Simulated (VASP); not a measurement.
# BN (P6_3mc) in VASP: further runs, part 2 of 2

VASP 6.6.1.

### Step 3. Single point, PBE

This run uses another cell than the first one, of 5.15 Å³/atom.

Input file INCAR:

```
SYSTEM = BN
  PREC = Accurate
  ENCUT = 600
  EDIFF = 1E-6
  ISMEAR = 0
  SIGMA = 0.01
  LREAL = .False.
  LASPH = .True.
  NELM = 120
  ALGO = Normal
  ISIF = 2
  LWAVE = .False.
  LCHARG = .False.
  GGA = PE
  NBANDS = 16
  GGA_COMPAT = .False.
```

Input file KPOINTS:

```
regular mesh
0
Gamma
  12 12 6
  0 0 0
```

Input file POSCAR:

```
BN
1.0
    2.4302081515      0.0000000000      0.0000000000
   -1.2151040758      2.1046215894      0.0000000000
    0.0000000000      0.0000000000      4.0238343960
B N
2 2
Direct
    0.6666666667      0.3333333333      0.0000000000
    0.3333333333      0.6666666667      0.5000000000
    0.6666666667      0.3333333333      0.3750000000
    0.3333333333      0.6666666667      0.8750000000
```

Potentials or basis: VASP PAW PBE potentials, release 64 (B, N).

Run with:

```
$ cat potpaw_PBE.64/B/POTCAR potpaw_PBE.64/N/POTCAR > POTCAR
$ mpirun -np 1 vasp_std > vasp.out
```

OUTCAR:

```text
SYSTEM = BN
   PREC = Accurate
   ENCUT = 600
   EDIFF = 1E-6
   ISMEAR = 0
   LREAL = .False.
   LASPH = .True.
   NELM = 120
   ISIF = 2
   GGA = PE

 ion  position               nearest neighbor table
   1  0.667  0.333  0.000-   4 1.49   4 1.49   4 1.49   3 1.51
   2  0.333  0.667  0.500-   3 1.49   3 1.49   3 1.49   4 1.51
   3  0.667  0.333  0.375-   2 1.49   2 1.49   2 1.49   1 1.51
   4  0.333  0.667  0.875-   1 1.49   1 1.49   1 1.49   2 1.51

  LATTYP: Found a hexagonal cell.
 ALAT       =     2.4302081515
 C/A-ratio  =     1.6557570978
[... 656 lines left out ...]
  Direction    XX          YY          ZZ          XY          YZ          ZX
  --------------------------------------------------------------------------------------
  -------------------------------------------------------------------------------------
  Total        9.4019458      9.4019421      9.2699218     -0.0000000      0.0000000     -0.0000000
  in kB      731.9319941    731.9317115    721.6540602     -0.0000000      0.0000000     -0.0000000
  external PRESSURE =     728.5059219 kB  Pullay stress =       0.0000000 kB

 VOLUME and BASIS-vectors are now :
 -----------------------------------------------------------------------------
  energy-cutoff  :      600.00
  volume of cell :       20.58
      direct lattice vectors                 reciprocal lattice vectors
     2.430208152  0.000000000  0.000000000     0.411487386  0.237572399  0.000000000
    -1.215104076  2.104621589  0.000000000     0.000000000  0.475144798  0.000000000
     0.000000000  0.000000000  4.023834396     0.000000000  0.000000000  0.248519174

 POSITION                                       TOTAL-FORCE (eV/Angst)
 -----------------------------------------------------------------------------------
      1.21510      0.70154      0.00000         0.000000      0.000000      0.192013
     -0.00000      1.40308      2.01192        -0.000000     -0.000000      0.192013
      1.21510      0.70154      1.50894         0.000000     -0.000000     -0.192013
     -0.00000      1.40308      3.52086         0.000000     -0.000000     -0.192013
 -----------------------------------------------------------------------------------
    total drift:                               -0.000000     -0.000000     -0.000364

  FREE ENERGIE OF THE ION-ELECTRON SYSTEM (eV)
  ---------------------------------------------------
  free  energy   TOTEN  =       -34.1612834487 eV

  energy  without entropy=      -34.1612834487  energy(sigma->0) =      -34.16128345
```

OSZICAR:

```text
N       E                     dE             d eps       ncg     rms          rms(c)
DAV:   1     0.515066784687E+02    0.51507E+02   -0.92590E+03  2440   0.111E+03
DAV:   2    -0.341112123366E+02   -0.85618E+02   -0.80161E+02  3376   0.280E+02
DAV:   3    -0.366045450374E+02   -0.24933E+01   -0.24873E+01  3040   0.437E+01
DAV:   4    -0.366101422125E+02   -0.55972E-02   -0.55968E-02  2816   0.229E+00
DAV:   5    -0.366101552290E+02   -0.13017E-04   -0.13016E-04  2944   0.102E-01    0.107E+01
DAV:   6    -0.344393190003E+02    0.21708E+01   -0.23829E+00  3176   0.151E+01    0.526E+00
DAV:   7    -0.341967419320E+02    0.24258E+00   -0.47274E-01  3240   0.576E+00    0.301E+00
DAV:   8    -0.341620616957E+02    0.34680E-01   -0.56627E-02  2808   0.212E+00    0.289E-01
DAV:   9    -0.341610338167E+02    0.10279E-02   -0.21352E-03  2864   0.611E-01    0.168E-01
DAV:  10    -0.341612789242E+02   -0.24511E-03   -0.40199E-04  2872   0.169E-01    0.254E-02
DAV:  11    -0.341612827556E+02   -0.38314E-05   -0.33058E-05  3048   0.579E-02    0.161E-02
DAV:  12    -0.341612834487E+02   -0.69314E-06   -0.51592E-06  3000   0.240E-02
   1 F= -.34161283E+02 E0= -.34161283E+02  d E =-.443632E-28
```

Run time: 32 s. Hardware: 1 thread of Intel Xeon 8481C, shared host; peak memory 0.15 GiB.

What came out:

| Property | Result |
| --- | --- |
| Free energy | -34.1613 eV |
| Pressure | 72.9 GPa |
| Largest force | 0.192 eV/Å |
| Band gap on the k mesh | 4.95 eV (least direct gap 8.95 eV) |

Forces on the atoms (eV/Å):
```
B    0.000  0.000  0.192
B    0.000  0.000  0.192
N    0.000  0.000 -0.192
N    0.000  0.000 -0.192
```

Stress tensor (GPa, compression positive):
```
73.19  0.00  0.00
 0.00 73.19  0.00
 0.00  0.00 72.17
```

Caveat: the cell stands under pressure.

### Step 4. Single point, PBE

This run uses another cell than the first one, of 6.55 Å³/atom.

Input file INCAR:

```
PREC     = Accurate       # precision mode
ENCUT    = 600            # plane-wave cutoff, eV
EDIFF    = 1E-6           # SCF threshold, eV
ISMEAR   = 0              # smearing method
SIGMA    = 0.01           # smearing width, eV
LREAL    = False          # projectors in reciprocal space
LASPH    = True           # aspherical terms in the spheres
NELM     = 120            # most SCF steps
ALGO     = Normal         # electronic algorithm
ISIF     = 2              # what is computed and relaxed
LWAVE    = False          # write WAVECAR
LCHARG   = False          # write CHGCAR
GGA      = PE             # functional
NBANDS   = 16             # bands
GGA_COMPAT= False
```

Input file KPOINTS:

```
regular mesh
0
Gamma
  12 12 6
```

Input file POSCAR:

```
BN
1.0
    2.6336330085      0.0000000000      0.0000000000
   -1.3168165042      2.2807926492      0.0000000000
    0.0000000000      0.0000000000      4.3606565467
B N
2 2
Direct
    0.6666666667      0.3333333333      0.0000000000
    0.3333333333      0.6666666667      0.5000000000
    0.6666666667      0.3333333333      0.3750000000
    0.3333333333      0.6666666667      0.8750000000
```

Run with:

```
$ cat potpaw_PBE.64/B/POTCAR potpaw_PBE.64/N/POTCAR > POTCAR
$ mpirun -np 1 vasp_std > vasp.out
```

Wall time 43 s (1 thread of Intel Xeon 8481C, shared host); peak memory 0.16 GiB.

The run converged. Its results:

```yaml
Free_energy: -34.6183 eV
Pressure: -29.2 GPa
Largest_force: 0.037 eV/Å
Band_gap_on_the_k_mesh: 5.35 eV (least direct gap 7.76 eV)
```

Forces on the atoms (eV/Å):
```
B    0.000  0.000 -0.037
B    0.000  0.000 -0.037
N    0.000  0.000  0.037
N    0.000  0.000  0.037
```

Stress tensor (GPa, compression positive):
```
-28.85   0.00   0.00
  0.00 -28.85   0.00
  0.00   0.00 -29.97
```

Levels at points of the mesh, in eV from the valence-band top:
```tsv
k point	band 4	band 5	band 6	band 7	band 8	band 9	band 10	band 11	band 12	band 13
(0.00, 0.00, 0.00)	-1.90	-1.90	-0.21	0.00	0.00	7.89	7.97	7.97	8.34	9.36
(0.50, 0.00, 0.00)	-7.23	-6.32	-4.48	-3.90	-1.91	6.35	7.64	10.09	10.38	11.90
(0.00, 0.00, 0.50)	-5.29	-1.05	-1.05	-1.05	-1.05	8.56	8.56	9.39	9.39	9.39
(0.50, 0.00, 0.50)	-9.20	-3.38	-3.38	-3.23	-3.23	6.20	6.20	9.34	9.34	13.29
```

Caveat: the cell stands under tension.

### Step 5. The runs side by side

| cell | gap on the mesh (eV) | pressure (GPa) | largest force (eV/Å) |
| --- | --- | --- | --- |
| a = 2.502, b = 2.502, c = 4.142 Å, angles 90.0, 90.0, 120.0°, 4 atoms | 5.13 | 25.7 | 0.10 |
| a = 2.430, b = 2.430, c = 4.024 Å, angles 90.0, 90.0, 120.0°, 4 atoms | 4.95 | 72.9 | 0.19 |
| a = 2.634, b = 2.634, c = 4.361 Å, angles 90.0, 90.0, 120.0°, 4 atoms | 5.35 | -29.2 | 0.04 |

Alike in all rows: task single point; level PBE; potentials or basis VASP PAW PBE potentials, release 64 (B, N); no spin polarisation; k mesh 12 × 12 × 6; cutoff (eV) 600; smearing gaussian 0.01 eV.

Caveats: the cell stands under pressure (at least some runs); the cell stands under tension (at least some runs).

Total energies depend on the potentials used, so only differences within one code and one set of settings carry meaning.
